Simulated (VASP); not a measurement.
# Y3LuO2 (P4mm) in VASP: further runs, part 2 of 2

VASP 6.6.1.

**3. Single point, PBE**

This run uses another cell than the first one, of 16.32 Å³/atom.

INCAR

```
SYSTEM = Y3LuO2
  ALGO = Normal
  EDIFF = 1E-7
  ENCUT = 520
  GGA = PE
  ISIF = 2
  ISMEAR = 0
  LASPH = .True.
  LCHARG = .False.
  LREAL = .False.
  LWAVE = .False.
  NBANDS = 44
  NELM = 60
  PREC = Accurate
  SIGMA = 0.1
```

KPOINTS

```
k-points
0
Gamma
  6 6 2
  0 0 0
```

POSCAR

```
Y3LuO2
1.0
    3.5567468100      0.0000000000      0.0000000000
    0.0000000000      3.5567468100      0.0000000000
    0.0000000000      0.0000000000      7.7409672300
Y Lu O
3 1 2
Direct
    0.5000000000      0.0000000000      0.9983087800
    0.0000000000      0.5000000000      0.9983087800
    0.0000000000      0.0000000000      0.3792572600
    0.5000000000      0.5000000000      0.6236239100
    0.5000000000      0.5000000000      0.2665635600
    0.0000000000      0.0000000000      0.7339377400
```

Potentials or basis: VASP PAW PBE potentials, release 64 (Y_sv, Lu, O).

Launch:

```bash
$ cat potpaw_PBE.64/Y_sv/POTCAR potpaw_PBE.64/Lu/POTCAR potpaw_PBE.64/O/POTCAR > POTCAR
$ mpirun -np 1 vasp_std > vasp.out
```

OUTCAR:

```text
SYSTEM = Y3LuO2
   EDIFF = 1E-7
   ENCUT = 520
   GGA = PE
   ISIF = 2
   ISMEAR = 0
   LASPH = .True.
   LREAL = .False.
   NELM = 60
   PREC = Accurate

 ion  position               nearest neighbor table
   1  0.500  0.000  0.998-   2 2.51   2 2.51   2 2.51   2 2.51   6 2.71   6 2.71   5 2.73   5 2.73
                             4 3.40   4 3.40   3 3.44   3 3.44
   2  0.000  0.500  0.998-   1 2.51   1 2.51   1 2.51   1 2.51   6 2.71   6 2.71   5 2.73   5 2.73
                             4 3.40   4 3.40   3 3.44   3 3.44
   3  0.000  0.000  0.379-   5 2.66   5 2.66   5 2.66   5 2.66   6 2.75   4 3.15   4 3.15   4 3.15
                             4 3.15   2 3.44   2 3.44   1 3.44   1 3.44
   4  0.500  0.500  0.624-   6 2.66   6 2.66   6 2.66   6 2.66   5 2.76   3 3.15   3 3.15   3 3.15
                             3 3.15   1 3.40   2 3.40   1 3.40   2 3.40
   5  0.500  0.500  0.267-   3 2.66   3 2.66   3 2.66   3 2.66   2 2.73   2 2.73   1 2.73   1 2.73
                             4 2.76
   6  0.000  0.000  0.734-   4 2.66   4 2.66   4 2.66   4 2.66   2 2.71   1 2.71   1 2.71   2 2.71
                             3 2.75

  LATTYP: Found a simple tetragonal cell.
 ALAT       =     3.5567468100
 C/A-ratio  =     2.1764178457

  Lattice vectors:

 A1 = (   3.5567468100,   0.0000000000,   0.0000000000)
 A2 = (   0.0000000000,   3.5567468100,   0.0000000000)
 A3 = (   0.0000000000,   0.0000000000,   7.7409672300)

Analysis of symmetry for initial positions (statically):
=====================================================================
 Subroutine PRICEL returns:
 Original cell was already a primitive cell.

 Routine SETGRP: Setting up the symmetry group for a
 simple tetragonal supercell.

 Subroutine GETGRP returns: Found  8 space group operations
[... 136 lines left out ...]
   EFERMI_NEDOS =   21; number of points for ismear=-14 and -15
   IALGO  =     38    algorithm
   IMIX   =      4    mixing-type and parameters
     AMIX     =   0.40;   BMIX     =  1.00
     AMIX_MAG =   1.60;   BMIX_MAG =  1.00
  volume/ion in A,a.u.               =      16.32       110.14
  Fermi-wavevector in a.u.,A,eV,Ry     =   1.463773  2.766130 29.152279  2.142632
  Thomas-Fermi vector in A             =   2.579828
   LORBIT       =      0    0 simple, 1 ext, 2 COOP (PROOUT), +10 PAW based schemes
   GGA     = PE    functional components
   LHFCALC =     F    Hartree Fock is set to
   AEXX    =    0.0000 exact exchange contribution
   IVDW    =     0    specifies the selected vdW correction
   LEPSILON=     F    determine dielectric tensor
   LRPA    =     F    only Hartree local field effects (RPA)
 non-spin polarized calculation
 Gauss-broadening in eV      SIGMA  =   0.10
  energy-cutoff  :      520.00
  volume of cell :       97.93
 maximum number of plane-waves:      2677
 NGX is ok and might be reduce to    28
   NGX = 13   NGY = 13   NGZ = 29

 number of electron      70.0000022 magnetization

 Free energy of the ion-electron system (eV)
  ---------------------------------------------------
  ext. energy  EPLUGINS =         0.00000000
  ---------------------------------------------------
  free energy    TOTEN  =       -36.61074390 eV

  energy without entropy =      -36.56768018  energy(sigma->0) =      -36.58921204

 E-fermi :   5.3220     XC(G=0): -11.5899

 val. band max:        5.3126783876   @ k =   0.3333   0.1667   0.5000
 cond. band min:       5.3225056623   @ k =   0.3333   0.3333   0.5000
 fundamental gap:      0.0098272746
 Fermi energy:         5.3220458614

 k-point     1 :       0.0000    0.0000    0.0000
  band No.  band energies     occupation
      1     -50.7000      2.00000
      2     -37.7398      2.00000
      3     -36.8845      2.00000
      4     -35.9450      2.00000
      5     -21.4602      2.00000
      6     -21.3265      2.00000
[... 929 lines left out ...]
     43      10.1842      0.00000
     44      10.3845      0.00000

------------------------ aborting loop because EDIFF is reached ----------------------------------------

  FORCE on cell =-STRESS in cart. coord.  units (eV):
  Direction    XX          YY          ZZ          XY          YZ          ZX
  --------------------------------------------------------------------------------------
  -------------------------------------------------------------------------------------
  Total       13.2680237     13.2680237      1.1185482      0.0000000      0.0000000      0.0000000
  in kB      217.0779393    217.0779393     18.3005501      0.0000000      0.0000000      0.0000000
  external PRESSURE =     150.8188095 kB  Pullay stress =       0.0000000 kB

 VOLUME and BASIS-vectors are now :
 -----------------------------------------------------------------------------
  energy-cutoff  :      520.00
  volume of cell :       97.93
      direct lattice vectors                 reciprocal lattice vectors
     3.556746810  0.000000000  0.000000000     0.281155801  0.000000000  0.000000000
     0.000000000  3.556746810  0.000000000     0.000000000  0.281155801  0.000000000
     0.000000000  0.000000000  7.740967230     0.000000000  0.000000000  0.129182823

 POSITION                                       TOTAL-FORCE (eV/Angst)
 -----------------------------------------------------------------------------------
      1.77837      0.00000      7.72788        -0.000000     -0.000000      0.009115
      0.00000      1.77837      7.72788         0.000000     -0.000000      0.009115
      0.00000      0.00000      2.93582         0.000000     -0.000000     -1.658151
      1.77837      1.77837      4.82745         0.000000      0.000000      1.437016
      1.77837      1.77837      2.06346         0.000000     -0.000000      0.034534
      0.00000      0.00000      5.68139         0.000000     -0.000000      0.168372
 -----------------------------------------------------------------------------------
    total drift:                                0.000000      0.000000     -0.000510

  FREE ENERGIE OF THE ION-ELECTRON SYSTEM (eV)
  ---------------------------------------------------
  free  energy   TOTEN  =       -36.6107439020 eV

  energy  without entropy=      -36.5676801836  energy(sigma->0) =      -36.58921204
```

OSZICAR:

```text
N       E                     dE             d eps       ncg     rms          rms(c)
DAV:   1     0.557992966724E+03    0.55799E+03   -0.31932E+04  2688   0.393E+03
DAV:   2     0.369933266039E+02   -0.52100E+03   -0.50010E+03  2232   0.748E+02
DAV:   3    -0.326893168464E+02   -0.69683E+02   -0.66970E+02  2240   0.146E+02
[... 11 lines left out ...]
DAV:  15    -0.366107306389E+02    0.35095E-03   -0.17164E-03  2920   0.415E-01    0.250E-02
DAV:  16    -0.366107459173E+02   -0.15278E-04   -0.15490E-04  2292   0.626E-02    0.202E-02
DAV:  17    -0.366107439982E+02    0.19191E-05   -0.14451E-05  2664   0.170E-02    0.571E-03
DAV:  18    -0.366107443452E+02   -0.34704E-06   -0.31246E-06  2588   0.192E-02    0.116E-02
DAV:  19    -0.366107439177E+02    0.42753E-06   -0.30413E-06  2376   0.171E-02    0.117E-03
DAV:  20    -0.366107439020E+02    0.15692E-07   -0.20560E-07  1360   0.336E-03
   1 F= -.36610744E+02 E0= -.36589212E+02  d E =-.430637E-01
```

stdout:

```text
POSCAR found type information on POSCAR Y LuO
 POSCAR found :  3 types and       6 ions
 scaLAPACK will be used
 LDA part: xc-table for (Slater+PW92), standard interpolation
 POSCAR, INCAR and KPOINTS ok, starting setup
 FFT: planning ... GRIDC
 FFT: planning ... GRID_SOFT
 FFT: planning ... GRID
 WAVECAR not read
 entering main loop
```

Run time: 72 s. Hardware: 1 thread of Intel Xeon 6975P-C (Granite Rapids), shared host; peak memory 0.26 GiB.

What came out:

```
Free energy            : -36.6107 eV
Pressure               : 15.1 GPa
Largest force          : 1.658 eV/Å
Band gap on the k mesh : zero (bands 35 and 36 overlap by 1.50 eV)
```

Forces on the atoms (eV/Å):
```
Y    0.000  0.000  0.009
Y    0.000  0.000  0.009
Y    0.000  0.000 -1.658
Lu   0.000  0.000  1.437
O    0.000  0.000  0.035
O    0.000  0.000  0.168
```

Caveat: the k points lie up to 0.41 Å⁻¹ apart, too coarse for converged energies and pressures of a metal; spin-orbit coupling is left out, which moves the levels of the heavy elements; forces of over 1 eV/Å act on the atoms, so gaps and moduli don't describe the material at rest.

**4. Single point, PBE**

INCAR

```
SYSTEM = Y3LuO2
PREC = Accurate
ENCUT = 520
EDIFF = 1E-6
ISMEAR = 0
SIGMA = 0.1
LREAL = .False.
LASPH = .True.
NELM = 100
ALGO = Normal
ISIF = 2
LWAVE = .False.
LCHARG = .False.
GGA = PE
NBANDS = 44
```

KPOINTS

```
regular mesh
0
Gamma
  4 4 4
  0 0 0
```

POSCAR

```
Y3LuO2
1.0
    4.5549402962      0.0000000000      0.0000000000
    0.0000000000      4.5549402962      0.0000000000
    0.0000000000      0.0000000000      6.4393142479
Y Lu O
3 1 2
Direct
    0.5000000000      0.0000000000      0.9978850121
    0.0000000000      0.5000000000      0.9978850121
    0.0000000000      0.0000000000      0.4306880106
    0.5000000000      0.5000000000      0.5749111237
    0.5000000000      0.5000000000      0.9081951440
    0.0000000000      0.0000000000      0.0904357274
```

Launch:

```bash
$ cat potpaw_PBE.64/Y_sv/POTCAR potpaw_PBE.64/Lu/POTCAR potpaw_PBE.64/O/POTCAR > POTCAR
$ mpirun -np 1 vasp_std > vasp.out
```

It took 61 s on 1 thread of Intel Xeon 6975P-C (Granite Rapids), shared host; peak memory 0.3 GiB.

It converged, with:

```
Free energy            : -44.8897 eV
Pressure               : 0.0 GPa
Largest force          : 0.098 eV/Å
Band gap on the k mesh : 0.27 eV (least direct gap 0.40 eV)
```

Forces on the atoms (eV/Å):
```
Y    0.000  0.000  0.003
Y    0.000  0.000  0.003
Y    0.000  0.000 -0.001
Lu   0.000  0.000 -0.098
O    0.000  0.000  0.097
O    0.000  0.000 -0.003
```

Stress tensor (GPa, compression positive):
```
-0.08  0.00  0.00
 0.00 -0.08  0.00
 0.00  0.00  0.18
```

Levels at points of the mesh, in eV from the valence-band top:
```csv
k point,band 31,band 32,band 33,band 34,band 35,band 36,band 37,band 38,band 39,band 40
"(0.00, 0.00, 0.00)",-4.68,-3.79,-1.14,-0.73,-0.13,1.04,1.10,1.10,1.60,2.89
"(0.50, 0.00, 0.00)",-4.72,-1.95,-1.70,-0.29,-0.22,0.53,0.55,2.42,2.55,2.60
"(0.50, 0.50, 0.00)",-4.69,-1.21,-0.74,-0.10,-0.10,0.59,0.59,0.76,1.08,2.33
"(0.00, 0.00, 0.50)",-4.70,-3.04,-1.41,-0.75,-0.62,0.81,1.77,1.77,1.89,2.22
"(0.50, 0.00, 0.50)",-4.77,-1.47,-1.20,-0.50,-0.42,0.71,0.80,2.14,2.17,2.22
"(0.50, 0.50, 0.50)",-4.78,-0.97,-0.55,-0.22,-0.22,0.70,0.70,1.94,2.27,3.05
```

Caveat: spin-orbit coupling is left out, which moves the levels of the heavy elements.

**5. Single point, PBE**

INCAR

```
SYSTEM = Y3LuO2
ALGO = Normal
EDIFF = 1E-6
ENCUT = 520
GGA = PE
ISIF = 2
ISMEAR = 0
LASPH = .TRUE.
LCHARG = .FALSE.
LREAL = .FALSE.
LWAVE = .FALSE.
NBANDS = 44
NELM = 80
PREC = Accurate
SIGMA = 0.1
```

KPOINTS

```
k-points
0
G
  8 8 6
  0 0 0
```

POSCAR

```
Y3LuO2
1.0
    4.5542616798      0.0000000000      0.0000000000
    0.0000000000      4.5542616798      0.0000000000
    0.0000000000      0.0000000000      6.4384723686
Y Lu O
3 1 2
Direct
    0.5000000000      0.0000000000      0.9976655736
    0.0000000000      0.5000000000      0.9976655736
    0.0000000000      0.0000000000      0.4311425943
    0.5000000000      0.5000000000      0.5746705177
    0.5000000000      0.5000000000      0.9093822373
    0.0000000000      0.0000000000      0.0894735334
```

Potentials or basis: VASP PAW PBE potentials, release 64 (Y_sv, Lu, O).

Launch:

```bash
$ cat potpaw_PBE.64/Y_sv/POTCAR potpaw_PBE.64/Lu/POTCAR potpaw_PBE.64/O/POTCAR > POTCAR
$ mpirun -np 1 vasp_std > vasp.out
```

OUTCAR:

```text
SYSTEM = Y3LuO2
   EDIFF = 1E-6
   ENCUT = 520
   GGA = PE
   ISIF = 2
   ISMEAR = 0
   LASPH = .TRUE.
   LREAL = .FALSE.
   NELM = 80
   PREC = Accurate

 ion  position               nearest neighbor table
   1  0.500  0.000  0.998-   5 2.35   5 2.35   6 2.35   6 2.35   2 3.22   2 3.22   2 3.22   2 3.22
                             4 3.55   4 3.55   3 3.60   3 3.60   3 4.30   3 4.30
   2  0.000  0.500  0.998-   5 2.35   5 2.35   6 2.35   6 2.35   1 3.22   1 3.22   1 3.22   1 3.22
                             4 3.55   4 3.55   3 3.60   3 3.60   3 4.30   3 4.30
   3  0.000  0.000  0.431-   6 2.20   4 3.35   4 3.35   4 3.35   4 3.35   1 3.60   1 3.60   2 3.60
                             2 3.60   1 4.30   2 4.30   1 4.30   2 4.30
   4  0.500  0.500  0.575-   5 2.16   3 3.35   3 3.35   3 3.35   3 3.35   1 3.55   2 3.55   2 3.55
                             1 3.55
   5  0.500  0.500  0.909-   4 2.16   2 2.35   1 2.35   1 2.35   2 2.35
   6  0.000  0.000  0.089-   3 2.20   2 2.35   1 2.35   2 2.35   1 2.35

  LATTYP: Found a simple tetragonal cell.
 ALAT       =     4.5542616798
 C/A-ratio  =     1.4137247311

  Lattice vectors:

 A1 = (   4.5542616798,   0.0000000000,   0.0000000000)
 A2 = (   0.0000000000,   4.5542616798,   0.0000000000)
 A3 = (   0.0000000000,   0.0000000000,   6.4384723686)

Analysis of symmetry for initial positions (statically):
=====================================================================
 Subroutine PRICEL returns:
 Original cell was already a primitive cell.

 Routine SETGRP: Setting up the symmetry group for a
 simple tetragonal supercell.

 Subroutine GETGRP returns: Found  8 space group operations
 (whereof  8 operations were pure point group operations)
 out of a pool of 16 trial point group operations.

The static configuration has the point symmetry C_4v.

Analysis of symmetry for dynamics (positions and initial velocities):
[... 140 lines left out ...]
  volume/ion in A,a.u.               =      22.26       150.20
  Fermi-wavevector in a.u.,A,eV,Ry     =   1.319982  2.494404 23.706134  1.742352
  Thomas-Fermi vector in A             =   2.449841
   LORBIT       =      0    0 simple, 1 ext, 2 COOP (PROOUT), +10 PAW based schemes
   GGA     = PE    functional components
   LHFCALC =     F    Hartree Fock is set to
   AEXX    =    0.0000 exact exchange contribution
   IVDW    =     0    specifies the selected vdW correction
   LEPSILON=     F    determine dielectric tensor
   LRPA    =     F    only Hartree local field effects (RPA)
 non-spin polarized calculation
 Gauss-broadening in eV      SIGMA  =   0.10
  energy-cutoff  :      520.00
  volume of cell :      133.54
 maximum number of plane-waves:      3624
 NGX is ok and might be reduce to    36
   NGX = 17   NGY = 17   NGZ = 23

 number of electron      70.0000030 magnetization

 Free energy of the ion-electron system (eV)
  ---------------------------------------------------
  ext. energy  EPLUGINS =         0.00000000
  ---------------------------------------------------
  free energy    TOTEN  =       -44.87531631 eV

  energy without entropy =      -44.86942614  energy(sigma->0) =      -44.87237122

 E-fermi :   3.5117     XC(G=0): -10.0567

 val. band max:        3.4942670964   @ k =   0.3750   0.0000   0.0000
 cond. band min:       3.5620115038   @ k =   0.3750   0.0000   0.1667
 fundamental gap:      0.0677444074
 Fermi energy:         3.5117002009

 k-point     1 :       0.0000    0.0000    0.0000
  band No.  band energies     occupation
      1     -52.8591      2.00000
      2     -39.3671      2.00000
      3     -39.1903      2.00000
      4     -39.1305      2.00000
      5     -23.6093      2.00000
      6     -23.5657      2.00000
[... 1117 lines left out ...]
     43       6.3742      0.00000
     44       6.6862      0.00000

 [... further k-points ...]

------------------------ aborting loop because EDIFF is reached ----------------------------------------

  FORCE on cell =-STRESS in cart. coord.  units (eV):
  Direction    XX          YY          ZZ          XY          YZ          ZX
  --------------------------------------------------------------------------------------
  -------------------------------------------------------------------------------------
  Total       -0.0208626     -0.0208626      0.1312452      0.0000000      0.0000000     -0.0000000
  in kB       -0.2503000     -0.2503000      1.5746177      0.0000000      0.0000000     -0.0000000
  external PRESSURE =       0.3580059 kB  Pullay stress =       0.0000000 kB

 VOLUME and BASIS-vectors are now :
 -----------------------------------------------------------------------------
  energy-cutoff  :      520.00
  volume of cell :      133.54
      direct lattice vectors                 reciprocal lattice vectors
     4.554261680  0.000000000  0.000000000     0.219574559  0.000000000  0.000000000
     0.000000000  4.554261680  0.000000000     0.000000000  0.219574559  0.000000000
     0.000000000  0.000000000  6.438472369     0.000000000  0.000000000  0.155316346

 POSITION                                       TOTAL-FORCE (eV/Angst)
 -----------------------------------------------------------------------------------
      2.27713      0.00000      6.42344        -0.000000      0.000000      0.005846
      0.00000      2.27713      6.42344        -0.000000      0.000000      0.005846
      0.00000      0.00000      2.77590         0.000000      0.000000      0.000465
      2.27713      2.27713      3.70000        -0.000000     -0.000000     -0.095442
      2.27713      2.27713      5.85503        -0.000000      0.000000      0.091094
      0.00000      0.00000      0.57607         0.000000      0.000000     -0.007809
 -----------------------------------------------------------------------------------
    total drift:                                0.000000      0.000000     -0.000908

  FREE ENERGIE OF THE ION-ELECTRON SYSTEM (eV)
  ---------------------------------------------------
  free  energy   TOTEN  =       -44.8753163083 eV

  energy  without entropy=      -44.8694261388  energy(sigma->0) =      -44.87237122
```

stdout:

```text
POSCAR found type information on POSCAR Y LuO
 POSCAR found :  3 types and       6 ions
 scaLAPACK will be used
 LDA part: xc-table for (Slater+PW92), standard interpolation
 POSCAR, INCAR and KPOINTS ok, starting setup
 FFT: planning ... GRIDC
 FFT: planning ... GRID_SOFT
 FFT: planning ... GRID
 WAVECAR not read
 entering main loop
```

Wall time 3.1 min (1 thread of Intel Xeon 6975P-C (Granite Rapids), shared host); peak memory 0.48 GiB.

What came out:

```
Free energy   : -44.8753 eV
Pressure      : 0.0 GPa
Largest force : 0.095 eV/Å
```

Forces on the atoms (eV/Å):
```
Y    0.000  0.000  0.006
Y    0.000  0.000  0.006
Y    0.000  0.000  0.000
Lu   0.000  0.000 -0.095
O    0.000  0.000  0.091
O    0.000  0.000 -0.008
```

Stress tensor (GPa, compression positive):
```
-0.03  0.00  0.00
 0.00 -0.03  0.00
 0.00  0.00  0.16
```

Caveat: spin-orbit coupling is left out, which moves the levels of the heavy elements.

**6. The runs side by side**

```csv
cell,k mesh,gap on the mesh (eV),pressure (GPa),largest force (eV/Å)
"a = 4.551, b = 4.551, c = 6.450 Å, 6 atoms, atomic positions A",6 × 6 × 2,none,0.1,0.10
"a = 3.557, b = 3.557, c = 7.741 Å, 6 atoms, atomic positions B",6 × 6 × 2,none,15.1,1.66
"a = 4.555, b = 4.555, c = 6.439 Å, 6 atoms, atomic positions C",4 × 4 × 4,0.27,0.0,0.10
"a = 4.554, b = 4.554, c = 6.438 Å, 6 atoms, atomic positions A",8 × 8 × 6,-,0.0,0.10
```

Alike in all rows: task single point; level PBE; potentials or basis VASP PAW PBE potentials, release 64 (Y_sv, Lu, O); no spin polarisation; cutoff (eV) 520; smearing gaussian 0.1 eV.

Caveats: some runs use coarse meshes; spin-orbit coupling is left out, which moves the levels of the heavy elements; forces of over 1 eV/Å act on the atoms, so gaps and moduli don't describe the material at rest (at least some runs).

Total energies depend on the potentials used, so only differences within one code and one set of settings carry meaning.
